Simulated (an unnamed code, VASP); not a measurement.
Two plane-wave programs on Cu

INCAR

```
PREC     = Accurate       # precision mode
ENCUT    = 520            # plane-wave cutoff, eV
EDIFF    = 1E-6           # SCF threshold, eV
ISMEAR   = 0              # smearing method
SIGMA    = 0.15           # smearing width, eV
LREAL    = F              # projectors in reciprocal space
LASPH    = T              # aspherical terms in the spheres
NELM     = 100            # most SCF steps
ALGO     = Fast           # electronic algorithm
ISIF     = 2              # what is computed and relaxed
LWAVE    = F              # write WAVECAR
LCHARG   = F              # write CHGCAR
GGA      = PS             # functional
NBANDS   = 18             # bands
```

KPOINTS

```
Automatic mesh
0
Gamma
  24 24 12
```

File POSCAR:

```
Cu
1.0
    2.4529693306      0.0000000000      0.0000000000
   -1.2264846653      2.1243337550      0.0000000000
    0.0000000000      0.0000000000      4.5193506947
Cu
2
Direct
    0.3333333333      0.6666666667      0.2500000000
    0.6666666667      0.3333333333      0.7500000000
```

Input for the unnamed code:

```yaml
crystal:
  lattice:
    - [2.4529693306, 0.0, 0.0]
    - [-1.2264846653, 2.124333755, 0.0]
    - [0.0, 0.0, 4.5193506947]
  atoms:
    - { symbol: Cu, position: [0.3333333333, 0.6666666667, 0.25] }
    - { symbol: Cu, position: [0.6666666667, 0.3333333333, 0.75] }
basis:
  ecutwfc: 520.0
kpoints:
  mp_grid: { grid: [24, 24, 12] }
hamiltonian:
  xc: pbesol
  pseudopotentials: { kind: paw }
scf:
  occupations: { method: gaussian, width: 0.15 }
output:
  forces: true
  stress: true
  eigenvalues: true
```

Alike in both runs: task single point; functional PBEsol; k mesh 24 × 24 × 12; occupations gaussian, width 0.15 eV; no spin polarisation.

|  | VASP | unnamed code |
| --- | --- | --- |
| version | VASP 6.6.1 | unnamed code |
| potentials or method | VASP PAW PBE potentials, release 64 (Cu) | scalar-relativistic, plane waves, PAW |
| plane-wave cutoff (eV) | 520 | 520 |
| valence electrons in the cell | 22 | 38 |

```tsv
	VASP	unnamed code	unnamed code less VASP
gap on the k mesh at the Fermi level (eV)	none	none	-
pressure (GPa)	-3.0	-3.3	-0.32
traceless stress, the component that is largest in VASP (GPa)	-13.32	-13.24	+0.085
```

VASP's potentials were made for PBE, not for PBEsol. A gap of «none» marks a metal or a gap that the smearing closes. VASP's potentials hold 22 valence electrons a cell and the unnamed code's 38, so a difference there can come from the potentials and not from the codes.

Cost of the runs:

- unnamed code: 22 s of wall time on 1 thread of an Arm Neoverse N1, started by `dft run input.yaml --threads 1 --pin off --max-ram 2048MiB --backend cpu --events-out ev --progress --plain --runs-dir out`.

Each run was timed once on a host shared with other jobs, which can slow it. A run may also have computed things that aren't shown. The unnamed code was a development build. These times show the scale of the cost.
